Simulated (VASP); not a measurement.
# Sb (P6_3/mmc) in VASP: single point with PBEsol

Aim: the single point of Sb with PBEsol.

All numbers are computed with VASP 6.6.1; they aren't measurements. Logs are shortened: lines on timing, memory, paths and dates and some standing lists are left out, and cuts for length are marked.

## (1) The cell of the first run

It takes space group P6_3/mmc (No. 194, hexagonal). The conventional cell has a = 3.188 Å, b = 3.188 Å, c = 5.759 Å, α = 90.00°, β = 90.00°, γ = 120.00°. Within 4.2 Å of Sb (site symmetry -6m2) lie 12 Sb at 3.19 to 3.42 Å.

This isn't the form of Sb at room conditions, which is rhombohedral.

## (2) Single point, PBEsol

File INCAR:

```
PREC     = Accurate       # precision mode
ENCUT    = 500            # plane-wave cutoff, eV
EDIFF    = 1E-6           # SCF threshold, eV
ISMEAR   = 0              # smearing method
SIGMA    = 0.1            # smearing width, eV
LREAL    = F              # projectors in reciprocal space
LASPH    = T              # aspherical terms in the spheres
NELM     = 120            # most SCF steps
ALGO     = Normal         # electronic algorithm
ISIF     = 2              # what is computed and relaxed
LWAVE    = F              # write WAVECAR
LCHARG   = F              # write CHGCAR
GGA      = PS             # functional
NBANDS   = 12             # bands
GGA_COMPAT= F
```

File KPOINTS:

```
Automatic mesh
0
Gamma
  12 12 6
```

File POSCAR:

```
Sb
1.0
    3.1881999934      0.0000000000      0.0000000000
   -1.5940999967      2.7610621866      0.0000000000
    0.0000000000      0.0000000000      5.7593001904
Sb
2
Direct
    0.3333333333      0.6666666667      0.2500000000
    0.6666666667      0.3333333333      0.7500000000
```

Potentials or basis: VASP PAW PBE potentials, release 64 (Sb).

Started as:

```sh
> cat potpaw_PBE.64/Sb/POTCAR > POTCAR
> mpirun -np 1 vasp_std > vasp.out
```

OUTCAR:

```text
PREC = Accurate
   ENCUT = 500
   EDIFF = 1E-6
   ISMEAR = 0
   LREAL = F
   LASPH = T
   NELM = 120
   ISIF = 2
   GGA = PS

 ion  position               nearest neighbor table
   1  0.333  0.667  0.250-   2 3.42   2 3.42   2 3.42   2 3.42   2 3.42   2 3.42
   2  0.667  0.333  0.750-   1 3.42   1 3.42   1 3.42   1 3.42   1 3.42   1 3.42

  LATTYP: Found a hexagonal cell.
 ALAT       =     3.1881999934
 C/A-ratio  =     1.8064425702

  Lattice vectors:

 A1 = (   3.1881999934,   0.0000000000,   0.0000000000)
 A2 = (  -1.5940999967,   2.7610621866,   0.0000000000)
 A3 = (   0.0000000000,   0.0000000000,   5.7593001904)

Analysis of symmetry for initial positions (statically):
=====================================================================
 Subroutine PRICEL returns:
 Original cell was already a primitive cell.

 Routine SETGRP: Setting up the symmetry group for a
 hexagonal supercell.

 Subroutine GETGRP returns: Found 24 space group operations
 (whereof 12 operations were pure point group operations)
 out of a pool of 24 trial point group operations.

The static configuration has the point symmetry D_3d.
 The point group associated with its full space group is D_6h.

Analysis of symmetry for dynamics (positions and initial velocities):
=====================================================================
 Subroutine PRICEL returns:
 Original cell was already a primitive cell.

 Routine SETGRP: Setting up the symmetry group for a
 hexagonal supercell.

 Subroutine GETGRP returns: Found 24 space group operations
 (whereof 12 operations were pure point group operations)
 out of a pool of 24 trial point group operations.

The dynamic configuration has the point symmetry D_3d.
 The point group associated with its full space group is D_6h.

 Subroutine INISYM returns: Found 24 space group operations
 (whereof 12 operations are pure point group operations),
 and found     1 'primitive' translations

----------------------------------------------------------------------------------------

                                     Primitive cell

  volume of cell :      50.6981

  direct lattice vectors                    reciprocal lattice vectors
     3.188199993  0.000000000  0.000000000     0.313656609  0.181089728  0.000000000
    -1.594099997  2.761062187  0.000000000     0.000000000  0.362179456  0.000000000
     0.000000000  0.000000000  5.759300190     0.000000000  0.000000000  0.173632207

  length of vectors
     3.188199993  3.188199993  5.759300190     0.362179456  0.362179456  0.173632207

  position of ions in fractional coordinates (direct lattice)
     0.333333333  0.666666667  0.250000000
     0.666666667  0.333333333  0.750000000

  ion indices of the primitive-cell ions
   primitive index   ion index
                 1           1
                 2           2

----------------------------------------------------------------------------------------

 KPOINTS: Automatic mesh

Automatic generation of k-mesh.
 Grid dimensions read from file:
 generate k-points for:   12   12    6

 Generating k-lattice:

  Cartesian coordinates                     Fractional coordinates (reciprocal lattice)
     0.026138051  0.015090811  0.000000000     0.083333333 -0.000000000  0.000000000
     0.000000000  0.030181621  0.000000000     0.000000000  0.083333333  0.000000000
     0.000000000  0.000000000  0.028938701     0.000000000  0.000000000  0.166666667

  Length of vectors
     0.030181621  0.030181621  0.028938701

  Shift w.r.t. Gamma in fractional coordinates (k-lattice)
     0.000000000  0.000000000  0.000000000

 Subroutine IBZKPT returns following result:
 ===========================================

 Found     76 irreducible k-points:

 Following reciprocal coordinates:
            Coordinates               Weight
  0.000000  0.000000  0.000000      1.000000
  0.083333 -0.000000  0.000000      6.000000
  0.166667 -0.000000  0.000000      6.000000
  0.250000 -0.000000  0.000000      6.000000
  0.333333 -0.000000  0.000000      6.000000
  0.416667 -0.000000  0.000000      6.000000
[... 16 lines left out ...]
  0.250000 -0.000000  0.166667     12.000000
  0.333333 -0.000000  0.166667     12.000000
 [... further k-points ...]
   k-points           NKPTS =     76   k-points in BZ     NKDIM =     76   number of bands    NBANDS=     12
   number of dos      NEDOS =    301   number of ions     NIONS =      2
   total plane-waves  NPLWV =  24192
   dimension x,y,z NGX =    24 NGY =   24 NGZ =   42
   dimension x,y,z NGXF=    48 NGYF=   48 NGZF=   84
   ions per type =               2
   NGX,Y,Z   is equivalent  to a cutoff of  12.51, 12.51, 12.12 a.u.
   NGXF,Y,Z  is equivalent  to a cutoff of  25.03, 25.03, 24.25 a.u.
 SYSTEM =  unknown system
   PREC   = accura    normal or accurate (medium, high low for compatibility)
   ISTART =      0    job   : 0-new  1-cont  2-samecut
   ICHARG =      2    charge: 1-file 2-atom 10-const
   ISPIN  =      1    spin polarized calculation?
   LNONCOLLINEAR =      F non collinear calculations
   LSORBIT =      F    spin-orbit coupling
   LASPH  =      T    aspherical Exc in radial PAW
   ENCUT  =  500.0 eV  36.75 Ry    6.06 a.u.   5.81  5.81 10.50*2*pi/ulx,y,z
   NELM   =    120;   NELMIN=  2; NELMDL= -5     # of ELM steps
   EDIFF  = 0.1E-05   stopping-criterion for ELM
   LREAL  =      F    real-space projection
   EDIFFG = 0.1E-04   stopping-criterion for IOM
   NSW    =      0    number of steps for IOM
   IBRION =     -1    ionic relax: 0-MD 1-quasi-New 2-CG
   NFREE  =      0    steps in history (QN), initial steepest desc. (CG)
   ISIF   =      2    stress and relaxation
   ISYM   =      2    0-nonsym 1-usesym 2-fastsym
   POTIM  = 0.5000    time-step for ionic-motion
   TEBEG  =    0.0;   TEEND  =   0.0 temperature during run
   PSTRESS=    0.0 pullay stress
   NELECT =      10.0000    total number of electrons
   NUPDOWN=      -1.0000    fix difference up-down
   EMIN   =  10.00;   EMAX   =-10.00  energy-range for DOS
   EFERMI =   0.00;   METHOD = LEGACY
   ISMEAR =     0;   SIGMA  =   0.10  broadening in eV -4-tet -1-fermi 0-gaus
   EFERMI_NEDOS =   21; number of points for ismear=-14 and -15
   IALGO  =     38    algorithm
   IMIX   =      4    mixing-type and parameters
     AMIX     =   0.40;   BMIX     =  1.00
     AMIX_MAG =   1.60;   BMIX_MAG =  1.00
  volume/ion in A,a.u.               =      25.35       171.06
  Fermi-wavevector in a.u.,A,eV,Ry     =   0.952967  1.800846 12.356067  0.908145
  Thomas-Fermi vector in A             =   2.081578
   LORBIT       =      0    0 simple, 1 ext, 2 COOP (PROOUT), +10 PAW based schemes
   GGA     = PS    functional components
   LHFCALC =     F    Hartree Fock is set to
   AEXX    =    0.0000 exact exchange contribution
   IVDW    =     0    specifies the selected vdW correction
   LEPSILON=     F    determine dielectric tensor
   LRPA    =     F    only Hartree local field effects (RPA)
 non-spin polarized calculation
 Gauss-broadening in eV      SIGMA  =   0.10
  energy-cutoff  :      500.00
  volume of cell :       50.70
 maximum number of plane-waves:      1305
 NGX is ok and might be reduce to    24

 number of electron      10.0000000 magnetization

 number of electron       9.9999999 magnetization

 Free energy of the ion-electron system (eV)
  ---------------------------------------------------
  ext. energy  EPLUGINS =         0.00000000
  ---------------------------------------------------
  free energy    TOTEN  =        -8.61738818 eV

  energy without entropy =       -8.61167480  energy(sigma->0) =       -8.61453149

 E-fermi :   9.2245     XC(G=0): -10.5847

 val. band max:        9.2095895882   @ k =   0.2500  -0.0000   0.5000
 cond. band min:       9.2570057258   @ k =   0.2500  -0.0000   0.3333
 fundamental gap:      0.0474161376
 Fermi energy:         9.2245058844

 k-point     1 :       0.0000    0.0000    0.0000
  band No.  band energies     occupation
      1      -4.2749      2.00000
      2      -1.1439      2.00000
      3       2.8199      2.00000
      4      13.2001      0.00000
      5      14.2938      0.00000
      6      14.2938      0.00000
      7      15.6615      0.00000
      8      15.6615      0.00000
      9      17.4281      0.00000
     10      18.5245      0.00000
     11      19.4791      0.00000
     12      19.9371      0.00000

 k-point     2 :       0.0833   -0.0000    0.0000
  band No.  band energies     occupation
      1      -4.1344      2.00000
      2      -1.0108      2.00000
      3       2.9648      2.00000
      4      12.8390      0.00000
      5      13.2489      0.00000
      6      13.7057      0.00000
      7      14.8066      0.00000
      8      15.6548      0.00000
      9      17.5597      0.00000
     10      18.0903      0.00000
     11      19.3093      0.00000
     12      19.9763      0.00000

 k-point     3 :       0.1667   -0.0000    0.0000
  band No.  band energies     occupation
      1      -3.7137      2.00000
      2      -0.6146      2.00000
      3       3.3960      2.00000
      4      10.3384      0.00000
      5      12.6935      0.00000
      6      12.8673      0.00000
      7      13.2764      0.00000
      8      15.1436      0.00000
      9      16.5232      0.00000
     10      17.9833      0.00000
     11      18.0338      0.00000
     12      19.2815      0.00000

 k-point     4 :       0.2500   -0.0000    0.0000
  band No.  band energies     occupation
      1      -3.0163      2.00000
      2       0.0303      2.00000
      3       4.1024      2.00000
      4       7.8373      2.00000
      5      10.5834      0.00000
      6      11.7538      0.00000
      7      12.8081      0.00000
      8      14.3755      0.00000
      9      15.5331      0.00000
     10      16.7344      0.00000
     11      18.4506      0.00000
     12      18.8679      0.00000

 k-point     5 :       0.3333   -0.0000    0.0000
  band No.  band energies     occupation
      1      -2.0550      2.00000
      2       0.8606      2.00000
      3       5.0575      2.00000
      4       5.6117      2.00000
      5       8.3498      2.00000
      6      11.0272      0.00000
      7      11.5029      0.00000
      8      13.6970      0.00000
      9      14.8836      0.00000
     10      16.5586      0.00000
     11      18.2803      0.00000
     12      19.3575      0.00000
[... 228 lines left out ...]
      1      -4.0123      2.00000
      2      -1.4502      2.00000
      3       3.6644      2.00000
      4      11.9051      0.00000
      5      12.9429      0.00000
      6      13.8073      0.00000
      7      14.6442      0.00000
      8      15.4826      0.00000
      9      17.8669      0.00000
     10      18.7215      0.00000
     11      19.1498      0.00000
     12      19.9837      0.00000

 k-point    22 :       0.1667   -0.0000    0.1667
  band No.  band energies     occupation
      1      -3.5918      2.00000
      2      -1.0466      2.00000
      3       4.0826      2.00000
      4      10.4544      0.00000
      5      12.0016      0.00000
      6      12.7032      0.00000
      7      12.8082      0.00000
      8      14.8847      0.00000
      9      16.5005      0.00000
     10      17.9135      0.00000
     11      18.6493      0.00000
     12      19.8683      0.00000

 k-point    23 :       0.2500   -0.0000    0.1667
  band No.  band energies     occupation
      1      -2.8951      2.00000
      2      -0.3861      2.00000
      3       4.7536      2.00000
      4       7.9726      2.00000
      5      10.1598      0.00000
      6      11.8745      0.00000
      7      12.3102      0.00000
      8      14.0905      0.00000
      9      15.5777      0.00000
     10      16.3862      0.00000
     11      17.8386      0.00000
     12      20.1149      0.00000

 k-point    24 :       0.3333   -0.0000    0.1667
  band No.  band energies     occupation
      1      -1.9354      2.00000
      2       0.4834      2.00000
      3       5.2936      2.00000
      4       6.1139      2.00000
      5       7.9280      2.00000
      6      11.1505      0.00000
      7      11.7039      0.00000
      8      13.4081      0.00000
      9      15.0078      0.00000
     10      15.6325      0.00000
     11      17.3766      0.00000
     12      19.8004      0.00000

 [... further k-points ...]

------------------------ aborting loop because EDIFF is reached ----------------------------------------

  FORCE on cell =-STRESS in cart. coord.  units (eV):
  Direction    XX          YY          ZZ          XY          YZ          ZX
  --------------------------------------------------------------------------------------
  -------------------------------------------------------------------------------------
  Total        1.6988664      1.6988664     -0.1943821     -0.0000000      0.0000000      0.0000000
  in kB       53.6881399     53.6881399     -6.1429262     -0.0000000      0.0000000      0.0000000
  external PRESSURE =      33.7444512 kB  Pullay stress =       0.0000000 kB

 VOLUME and BASIS-vectors are now :
 -----------------------------------------------------------------------------
  energy-cutoff  :      500.00
  volume of cell :       50.70
      direct lattice vectors                 reciprocal lattice vectors
     3.188199993  0.000000000  0.000000000     0.313656609  0.181089728  0.000000000
    -1.594099997  2.761062187  0.000000000     0.000000000  0.362179456  0.000000000
     0.000000000  0.000000000  5.759300190     0.000000000  0.000000000  0.173632207

 POSITION                                       TOTAL-FORCE (eV/Angst)
 -----------------------------------------------------------------------------------
     -0.00000      1.84071      1.43983        -0.000000     -0.000000      0.000000
      1.59410      0.92035      4.31948         0.000000      0.000000      0.000000
 -----------------------------------------------------------------------------------
    total drift:                               -0.000000      0.000000      0.000000

  FREE ENERGIE OF THE ION-ELECTRON SYSTEM (eV)
  ---------------------------------------------------
  free  energy   TOTEN  =        -8.6173881770 eV

  energy  without entropy=       -8.6116747989  energy(sigma->0) =       -8.61453149
```

It took 22 s on 1 thread of Intel Xeon 8481C, shared host; peak memory 0.18 GiB.

Results:

- Free energy: -8.6174 eV
- Pressure: 3.4 GPa
- Band gap on the k mesh: zero (bands 5 and 6 overlap by 9.36 eV)

Stress tensor (GPa, compression positive):
```
 5.37  0.00  0.00
 0.00  5.37  0.00
 0.00  0.00 -0.61
```

Caveat: the stress differs along the axes, from -1 to 5 GPa; the PAW data sets were made with another functional, which shifts forces and pressure a little; spin-orbit coupling is left out, which moves the levels of the heavy elements.

The gap in the log of VASP goes by the Fermi energy; the results here count the filled bands.